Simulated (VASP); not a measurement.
Input of a VASP 6.6.1 run:

The input INCAR:

```
ALGO     = Normal         # electronic algorithm
DIPOL    = 0.5 0.5 0.257
EDIFF    = 1E-6           # SCF threshold, eV
ENCUT    = 400            # plane-wave cutoff, eV
GGA      = PE             # functional
GGA_COMPAT= F            
IDIPOL   = 3            
ISIF     = 2              # what is computed and relaxed
ISMEAR   = 0              # smearing method
IVDW     = 12             # dispersion correction
LASPH    = T              # aspherical terms in the spheres
LCHARG   = T              # write CHGCAR
LDIPOL   = T            
LELF     = T              # ELF
LREAL    = F              # projectors in reciprocal space
LVACPOTAV= T            
LVHAR    = T            
LWAVE    = F              # write WAVECAR
NBANDS   = 19             # bands
NELM     = 120            # most SCF steps
NELMDL   = -8           
PREC     = Accurate       # precision mode
SIGMA    = 0.05           # smearing width, eV
```

KPOINTS

```
k-points
0
Gamma
  9 9 1
```

POSCAR

```
SrBrCl
1.0
    4.2396163994      0.0000000000      0.0000000000
   -2.1198081997      3.6716155041      0.0000000000
    0.0000000000      0.0000000000     24.4307857588
Sr Cl Br
1 1 1
Direct
    0.0000000000      0.0000000000      0.2599750270
    0.3333333333      0.6666666667      0.3260391605
    0.3333333333      0.6666666667      0.1841938300
```

Potentials or basis: VASP PAW PBE potentials, release 64 (Sr_sv, Cl, Br).

Command:

```bash
$ cat potpaw_PBE.64/Sr_sv/POTCAR potpaw_PBE.64/Cl/POTCAR potpaw_PBE.64/Br/POTCAR > POTCAR
$ mpirun -np 1 vasp_std > vasp.out
```

(1) Predict the ionisation potential of the upper face.

(2) Estimate the dispersion energy per atom.

(3) Predict the band gap on the k mesh.

Answers

(1) 7.68 eV.

(2) -0.147 eV.

(3) 4.69 eV (least direct gap 4.70 eV).

Run time: the PBE+D3(BJ) single point behind this (3 atoms in its input) needed 2.1 min on one MPI rank of Intel Xeon (Emerald Rapids). The host was shared with other jobs.
